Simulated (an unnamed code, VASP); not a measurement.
## PtSe: VASP beside the unnamed code

```xyz
2
Lattice="3.7019 0.0000 0.0000 -1.8509 3.2059 0.0000 0.0000 0.0000 3.6128" Properties=species:S:1:pos:R:3 pbc="T T T"
Pt    0.0271    0.0113   -0.0529
Se    1.7981    1.0551    1.8275
```

Change from the starting cell: atoms moved at random, drawn with an rms of 0.05 Å.

Alike in both runs: task single point; functional PBE; k mesh 8 × 8 × 7; occupations fermi-dirac, width 0.05 eV; no spin polarisation.

|  | VASP | unnamed code |
| --- | --- | --- |
| version | VASP 6.6.1 | unnamed code |
| potentials or method | VASP PAW PBE potentials, release 64 (Pt, Se) | unnamed-code PAW |
| plane-wave cutoff (eV) | 520 | 420 |
| valence electrons in the cell | 16 | 34 |

The unnamed code gave:

- gap on the k mesh at the Fermi level (eV): none
- pressure (GPa): -11.2
- traceless stress, the component that is largest in VASP (GPa): -3.23
- rms of the force components (eV/Å): 0.153

Q: What did VASP give for the same quantities?

A: gap on the k mesh at the Fermi level (eV): none; pressure (GPa): -11.3; traceless stress, the component that is largest in VASP (GPa): -3.25; rms of the force components (eV/Å): 0.151.

Atom by atom the forces differ by 0.002 eV/Å (rms over components). A gap of «none» marks a metal or a gap that the smearing closes. VASP's potentials hold 16 valence electrons a cell and the unnamed code's 34, so a difference there can come from the potentials and not from the codes.

Spin-orbit coupling is off throughout.

Time and hardware:

|  | VASP | unnamed code |
| --- | --- | --- |
| wall time | not given | 8.5 s |
| run on | 1 core | 1 thread |
| processor | Intel Xeon 8259CL | Intel Xeon at 2.3 GHz |
| launch command | `mpirun -np 1 vasp_std > vasp.out` | `dft run input.yaml --threads 1 --pin off --max-ram 3584MiB --backend cpu --events-out ev --progress --plain --runs-dir out` |

Each run was timed once on a shared host, so it is rough. A run may also have computed things that aren't shown. The unnamed code was a development build. These times show the scale of the cost.
